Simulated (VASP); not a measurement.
Crystal: Be2WN3.

```
Be W N
1.0
     2.21456   -3.71064    0.00000
     2.21456    3.71064    0.00000
     0.00000    0.00000    3.47793
Be W N
2 1 3
Cartesian
  1.1073 1.8553 1.7390
  1.1073 -1.8553 1.7390
  2.2146 0.0000 0.0000
  2.2146 2.5223 0.0000
  2.2146 -2.5223 0.0000
  0.0000 0.0000 1.7390
```

The cell was generated, and may not be a known phase.

- Program: VASP 6.6.1
- Task: relaxation of cell and atoms
- Functional: PBE
- Potentials or basis: VASP PAW PBE potentials, release 64 (Be, W_sv, N)
- Cutoff: 600 eV
- k mesh: 3 × 3 × 4
- Occupations: gaussian, width 0.15 eV
- Spin: no spin polarisation

At the start: pressure -26.9 GPa; volume 9.53 Å³/atom.

Question: How do energy, volume and symmetry change on relaxing?

Answer: Over 21 steps the energy falls by 481.6 meV/atom and the volume is 8.65 Å³/atom (-9.2 %); space group Cmmm (No. 65, to 0.1 Å) before and after.

Step by step:
| step | energy change (eV) | largest force (eV/Å) | pressure (GPa) | volume (Å³) |
| --- | --- | --- | --- | --- |
| 1 | 0.0000 | 2.2436 | -26.86 | 57.16 |
| 2 | -1.3566 | 1.4193 | 18.47 | 44.90 |
| 3 | -1.4173 | 1.7070 | 7.75 | 46.58 |
| 4 | -1.7410 | 0.0581 | 7.76 | 46.93 |
| 5 | -1.7732 | 0.5238 | 8.90 | 47.04 |
| 6 | -2.1592 | 0.9328 | -3.06 | 50.32 |
| 7 | -2.2266 | 1.1972 | -6.71 | 51.88 |
| 8 | -2.5099 | 1.8652 | -1.08 | 51.71 |
| 9 | -2.4748 | 2.6618 | 13.49 | 51.11 |
| 10 | -2.5948 | 2.4865 | 4.52 | 51.50 |
| 11 | -2.7416 | 1.7432 | 3.89 | 51.74 |
| 12 | -2.8220 | 0.7504 | 3.85 | 52.05 |
| 13 | -2.8245 | 0.7000 | 3.85 | 52.09 |
| 14 | -2.8254 | 0.5939 | 4.06 | 52.17 |
| 15 | -2.8259 | 0.6605 | 3.92 | 52.14 |
| 16 | -2.8566 | 0.3150 | 1.03 | 52.43 |
| 17 | -2.8709 | 0.2843 | -3.98 | 52.97 |
| 18 | -2.8726 | 0.1613 | -2.78 | 52.83 |
| 19 | -2.8795 | 0.2290 | -2.23 | 52.60 |
| 20 | -2.8867 | 0.2169 | -1.16 | 52.12 |
| 21 | -2.8896 | 0.0432 | 0.12 | 51.87 |

Final structure:
```
Be W N
1.0
     1.93578   -3.13022    0.00000
     1.93578    3.13022    0.00000
     0.00000    0.00000    4.28029
Be W N
2 1 3
Direct
  0.00000 0.50000 0.50000
  0.50000 0.00000 0.50000
  0.50000 0.50000 0.00000
  0.17520 0.82480 0.00000
  0.82480 0.17520 0.00000
  0.00000 0.00000 0.50000
```

Caveat: the k points lie up to 0.64 Å⁻¹ apart in the final cell, too coarse for converged energies and pressures of a metal; a cell axis changed by over 15 % at a fixed basis, so the end point is rough; an odd number of electrons without spin polarisation forces a metal; a magnetic or distorted state may lie lower; the relaxation stopped at a loose force limit of 0.08 eV/Å, so its end isn't a converged minimum.

Cost: the PBE cell relaxation behind this (6 atoms in its input) needed 3.7 min of wall time on one MPI rank of Intel Xeon 8481C. The command was `mpirun -np 1 vasp_std > vasp.out`. The host was shared with other jobs.
